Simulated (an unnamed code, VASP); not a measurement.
**AlIn2Sb2As in VASP and in the unnamed code**

```
Al In Sb As
1.0
     5.27154    0.00000    0.00000
    -2.63577    4.56529    0.00000
     0.00000    0.00000   10.58328
Al In Sb As
1 2 2 1
Direct
  0.00000 0.00000 0.50000
  0.00000 0.00000 0.75999
  0.00000 0.00000 0.24001
  0.33333 0.66667 0.50000
  0.66667 0.33333 0.50000
  0.00000 0.00000 0.00000
```

Alike in both runs: task single point; functional PBE; k mesh 12 × 12 × 4; occupations gaussian, width 0.1 eV; no spin polarisation.

|  | VASP | unnamed code |
| --- | --- | --- |
| version | VASP 6.6.1 | unnamed code |
| potentials or method | VASP PAW PBE potentials, release 64 (Al, In_d, Sb, As) | scalar-relativistic, plane waves, PAW |
| plane-wave cutoff (eV) | 500 | 420 |
| valence electrons in the cell | 44 | 74 |

|  | VASP | unnamed code | unnamed code less VASP |
| --- | --- | --- | --- |
| gap on the k mesh at the Fermi level (eV) | none | none | - |
| pressure (GPa) | 0.0 | 0.0 | 0.00 |
| rms of the force components (eV/Å) | 0.006 | 0.003 | -0.0034 |

Atom by atom the forces differ by 0.003 eV/Å (rms over components). A gap of «none» marks a metal or a gap that the smearing closes. VASP's potentials hold 44 valence electrons a cell and the unnamed code's 74, so a difference there can come from the potentials and not from the codes.

Neither program's run includes spin-orbit coupling.

Cost of the runs:

|  | VASP | unnamed code |
| --- | --- | --- |
| wall time | not given | 158 s |
| run on | 1 core | 1 thread |
| processor | virtual AMD Turin | Arm Neoverse V2 |
| launch command | `mpirun -np 1 vasp_std > vasp.out` | `dft run input.yaml --threads 1 --pin off --max-ram 2560MiB --backend cpu --events-out ev --progress --plain --runs-dir out` |

Each time is that of a single run on a host shared with other jobs, which can slow it. A time includes anything else that the run computed. The unnamed code was a development build.
